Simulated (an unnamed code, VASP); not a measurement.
**HBr in VASP and in the unnamed code**

Contents of INCAR:

```
ALGO = Normal
EDIFF = 1E-6
ENCUT = 520
GGA = PS
ISIF = 2
ISMEAR = 0
LASPH = T
LCHARG = F
LREAL = F
LWAVE = F
NBANDS = 16
NELM = 100
PREC = Accurate
SIGMA = 0.02
```

KPOINTS

```
k-points
0
Gamma
  6 6 8
```

File POSCAR:

```
HBr
1.0
    5.2825354471      0.0000000000      0.0000000000
    0.0000000000      5.2825354471      0.0000000000
    0.0000000000      0.0000000000      3.3443383765
H Br
2 2
Direct
    0.0000000000      0.0000000000      0.0000000000
    0.5000000000      0.5000000000      0.5000000000
    0.0000000000      0.0000000000      0.5000000000
    0.5000000000      0.5000000000      0.0000000000
```

Input for the unnamed code:

```yaml
crystal:
  lattice:
    - [5.2825354471, 0.0, 0.0]
    - [0.0, 5.2825354471, 0.0]
    - [0.0, 0.0, 3.3443383765]
  atoms:
    - { symbol: H, position: [0.0, 0.0, 0.0] }
    - { symbol: H, position: [0.5, 0.5, 0.5] }
    - { symbol: Br, position: [0.0, 0.0, 0.5] }
    - { symbol: Br, position: [0.5, 0.5, 0.0] }
basis:
  ecutwfc: 420
kpoints:
  mp_grid: { grid: [6, 6, 8] }
  band_path: { path: [VBM, CBM], npoints: 2 }
hamiltonian:
  xc: pbesol
scf:
  occupations: { method: gaussian, width: 0.02 }
output:
  forces: true
  stress: true
  eigenvalues: true
checkpoint:
  read: start.run
  write: ck
  compress: false
  write_wavefunctions: false
  write_every: 100000
```

Alike in both runs: task single point; functional PBEsol; k mesh 6 × 6 × 8; occupations gaussian, width 0.02 eV; no spin polarisation.

```csv
,VASP,unnamed code
version,VASP 6.6.1,unnamed code
potentials or method,"VASP PAW PBE potentials, release 64 (H, Br)","scalar-relativistic, plane waves, PAW"
plane-wave cutoff (eV),520,420
valence electrons in the cell,16,16
```

|  | VASP | unnamed code | unnamed code less VASP |
| --- | --- | --- | --- |
| gap on the k mesh at the Fermi level (eV) | 1.28 | 1.29 | +0.001 |
| least direct gap on the mesh (eV) | 1.56 | 1.57 | +0.001 |
| pressure (GPa) | 0.1 | 0.1 | +0.01 |
| traceless stress, the component that is largest in VASP (GPa) | -0.06 | -0.10 | -0.043 |

VASP's potentials were made for PBE, not for PBEsol.

Cost of the runs:

- unnamed code: 3.8 s of wall time on 1 thread of an Intel Xeon 6975P-C (Granite Rapids), started by `dft run input.yaml --threads 1 --pin off --max-ram 2560MiB --backend cpu --events-out ev --progress --plain --runs-dir out`.

Each run was timed once on a shared host, so it is rough. A time includes anything else that the run computed. The unnamed code was a development build.
